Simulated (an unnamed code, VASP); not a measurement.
# ZrN: VASP beside the unnamed code

Contents of INCAR:

```
PREC     = Accurate       # precision mode
ENCUT    = 600            # plane-wave cutoff, eV
EDIFF    = 1E-6           # SCF threshold, eV
ISMEAR   = -1             # smearing method
SIGMA    = 0.01           # smearing width, eV
LREAL    = F              # projectors in reciprocal space
LASPH    = T              # aspherical terms in the spheres
NELM     = 120            # most SCF steps
ALGO     = Normal         # electronic algorithm
ISIF     = 2              # what is computed and relaxed
LWAVE    = F              # write WAVECAR
LCHARG   = F              # write CHGCAR
GGA      = PS             # functional
NBANDS   = 16             # bands
GGA_COMPAT= F
```

Contents of KPOINTS:

```
regular mesh
0
Gamma
  9 9 9
```

The input POSCAR:

```
ZrN
1.0
    0.0000000000      2.2842300000      2.3527569000
    2.2842300000      0.0000000000      2.3527569000
    2.2842300000      2.2842300000      0.0000000000
Zr N
1 1
Direct
    0.0000000000      0.0000000000      0.0000000000
    0.5000000000      0.5000000000      0.5000000000
```

Input for the unnamed code:

```yaml
crystal:
  lattice:
    - [0.0, 2.28423, 2.3527569]
    - [2.28423, 0.0, 2.3527569]
    - [2.28423, 2.28423, 0.0]
  atoms:
    - { symbol: Zr, position: [0.0, 0.0, 0.0] }
    - { symbol: "N", position: [0.5, 0.5, 0.5] }
kpoints:
  mp_grid: { grid: [9, 9, 9] }
  band_path:
    path:
      - [0.0, 0.0, 0.0]
      - [0.0, 0.5, 0.5]
      - [0.25, 0.75, 0.5]
      - [0.0, 0.5, 0.0]
      - [0.0, 0.0, 0.0]
      - [0.5, 0.5, 0.0]
      - [0.3678244886, 0.6321755114, 0.0]
      - [-0.3678244886, 0.3678244886, 0.0]
      - [0.0, 0.0, 0.0]
    npoints: 5
scf:
  occupations: { method: fermi_dirac, width: 0.01 }
hamiltonian:
  xc: pbesol
  pseudopotentials: { kind: all_electron, lapw: { basis_error: 0.00025 } }
output:
  forces: true
  stress: true
  eigenvalues: true
```

Change from the starting cell: zz strain of +3 %.

Alike in both runs: task single point; functional PBEsol; k mesh 9 × 9 × 9; occupations fermi-dirac, width 0.01 eV; no spin polarisation.

|  | VASP | unnamed code |
| --- | --- | --- |
| version | VASP 6.6.1 | unnamed code |
| potentials or method | VASP PAW PBE potentials, release 64 (Zr_sv, N), cutoff 600 eV | all-electron LAPW, scalar-relativistic |

The unnamed code gave:

| Property | Result |
| --- | --- |
| pressure (GPa) | -9.5 |
| traceless stress, the component that is largest in VASP (GPa) | -6.87 |

Task: Estimate VASP's values.

Result: Pressure (GPa): -9.3; traceless stress, the component that is largest in VASP (GPa): -6.95.

VASP's potentials were made for PBE, not for PBEsol. The unnamed code ran all-electron here, and VASP with PAW potentials.

Time and hardware:

- unnamed code: 24 s of wall time on 1 thread of an Arm Neoverse V1, started by `dft run input.yaml --threads 1 --pin off --max-ram 3072MiB --backend cpu --events-out ev --progress --plain --runs-dir out`.

Each run was timed once on a host shared with other jobs, which can slow it. A run may also have computed things that aren't shown. The unnamed code was a development build. These times show the scale of the cost.
